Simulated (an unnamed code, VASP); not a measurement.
# Cu in VASP and in the unnamed code

INCAR

```
PREC = Accurate
ENCUT = 520
EDIFF = 1E-6
ISMEAR = 0
SIGMA = 0.15
LREAL = False
LASPH = True
NELM = 80
ALGO = Fast
ISIF = 2
LWAVE = False
LCHARG = False
GGA = PS
NBANDS = 18
```

KPOINTS

```
regular mesh
0
Gamma
  24 24 12
```

Contents of POSCAR:

```
Cu
1.0
    2.5195826211      0.0000000000      0.0000000000
   -1.2597913106      2.1820225568      0.0000000000
    0.0000000000      0.0000000000      4.2835424142
Cu
2
Direct
    0.3333333333      0.6666666667      0.2500000000
    0.6666666667      0.3333333333      0.7500000000
```

Input for the unnamed code:

```yaml
crystal:
  lattice:
    - [2.5195826211, 0.0, 0.0]
    - [-1.2597913106, 2.1820225568, 0.0]
    - [0.0, 0.0, 4.2835424142]
  atoms:
    - { symbol: Cu, position: [0.3333333333, 0.6666666667, 0.25] }
    - { symbol: Cu, position: [0.6666666667, 0.3333333333, 0.75] }
basis:
  ecutwfc: 520.0
kpoints:
  mp_grid: { grid: [24, 24, 12] }
hamiltonian:
  xc: pbesol
  pseudopotentials: { kind: paw }
scf:
  occupations: { method: gaussian, width: 0.15 }
output:
  forces: true
  stress: true
  eigenvalues: true
```

Alike in both runs: task single point; functional PBEsol; k mesh 24 × 24 × 12; occupations gaussian, width 0.15 eV; no spin polarisation.

|  | VASP | unnamed code |
| --- | --- | --- |
| version | VASP 6.6.1 | unnamed code |
| potentials or method | VASP PAW PBE potentials, release 64 (Cu) | scalar-relativistic, plane waves, PAW |
| plane-wave cutoff (eV) | 520 | 520 |
| valence electrons in the cell | 22 | 38 |

|  | VASP | unnamed code | unnamed code less VASP |
| --- | --- | --- | --- |
| gap on the k mesh at the Fermi level (eV) | none | none | - |
| pressure (GPa) | -5.0 | -5.7 | -0.70 |
| traceless stress, the component that is largest in VASP (GPa) | -4.20 | -4.16 | +0.045 |

VASP's potentials were made for PBE, not for PBEsol. A gap of «none» marks a metal or a gap that the smearing closes. VASP's potentials hold 22 valence electrons a cell and the unnamed code's 38, so a difference there can come from the potentials and not from the codes.

Cost of the runs:

- unnamed code: 24 s of wall time on 1 thread of an Arm Neoverse N1, started by `dft run input.yaml --threads 1 --pin off --max-ram 2048MiB --backend cpu --events-out ev --progress --plain --runs-dir out`.

Each time is that of a single run on a host shared with other jobs, which can slow it. A time includes anything else that the run computed. The unnamed code was a development build.
